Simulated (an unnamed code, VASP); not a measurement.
# FeO in VASP and in the unnamed code

Contents of INCAR:

```
SYSTEM = FeO
  ALGO = Normal
  EDIFF = 1E-6
  ENCUT = 520
  GGA = RP
  ISIF = 2
  ISMEAR = -1
  ISPIN = 2
  LASPH = .TRUE.
  LCHARG = .FALSE.
  LMAXMIX = 4
  LORBIT = 11
  LREAL = .FALSE.
  LWAVE = .FALSE.
  MAGMOM = 3 0
  NBANDS = 18
  NELM = 150
  PREC = Accurate
  SIGMA = 0.05
```

Contents of KPOINTS:

```
k-points
0
G
  11 11 11
  0 0 0
```

The input POSCAR:

```
FeO
1.0
    0.0000000000      2.1554000000      2.1554000000
    2.1554000000      0.0000000000      2.1554000000
    2.1554000000      2.1554000000      0.0000000000
Fe O
1 1
Direct
    0.0000000000      0.0000000000      0.0000000000
    0.5000000000      0.5000000000      0.5000000000
```

The input input.yaml:

```yaml
crystal:
  lattice:
    - [0.0, 2.1554, 2.1554]
    - [2.1554, 0.0, 2.1554]
    - [2.1554, 2.1554, 0.0]
  atoms:
    - { symbol: Fe, position: [0.0, 0.0, 0.0], spin: 3.0 }
    - { symbol: O, position: [0.5, 0.5, 0.5] }
kpoints:
  mp_grid: { grid: [11, 11, 11] }
  band_path:
    path:
      - [0.0, 0.0, 0.0]
      - [0.5, 0.0, 0.5]
      - [0.5, 0.25, 0.75]
      - [0.375, 0.375, 0.75]
      - [0.0, 0.0, 0.0]
      - [0.5, 0.5, 0.5]
      - [0.625, 0.25, 0.625]
      - [0.5, 0.25, 0.75]
    npoints: 12
scf:
  occupations: { method: fermi_dirac, width: 0.05 }
hamiltonian:
  xc: rpbe
  pseudopotentials: { kind: all_electron, lapw: { basis_error: 0.001 } }
magnetization:
  spin_polarized: true
output:
  forces: true
  stress: true
  eigenvalues: true
```

Alike in both runs: functional RPBE; k mesh 11 × 11 × 11; occupations fermi-dirac, width 0.05 eV; collinear spin.

```csv
,VASP,unnamed code
version,VASP 6.6.1,unnamed code
potentials or method,"VASP PAW PBE potentials, release 64 (Fe, O), cutoff 520 eV","all-electron LAPW, scalar-relativistic"
task,single point,band structure
```

|  | VASP | unnamed code | unnamed code less VASP |
| --- | --- | --- | --- |
| gap on the k mesh at the Fermi level (eV) | none | none | - |
| pressure (GPa) | 5.4 | 5.2 | -0.17 |
| net moment per atom (μB) | 2.00 | 2.00 | 0.000 |
| size of the moment on the site where the two differ most (μB) | 0.30 | 0.32 | +0.018 |

VASP's potentials were made for PBE, not for RPBE. Site moments also hang on the region over which each program counts them. A gap of «none» marks a metal or a gap that the smearing closes. The unnamed code ran all-electron here, and VASP with PAW potentials.

Time and hardware:

- unnamed code: 18 s of wall time on 2 threads of an Arm Neoverse V1, started by `dft run input.yaml --threads 2 --pin off --max-ram 6144MiB --backend cpu --events-out ev --progress --plain --runs-dir out`.

Each time is that of a single run on a host shared with other jobs, which can slow it. A time includes anything else that the run computed. The unnamed code was a development build.
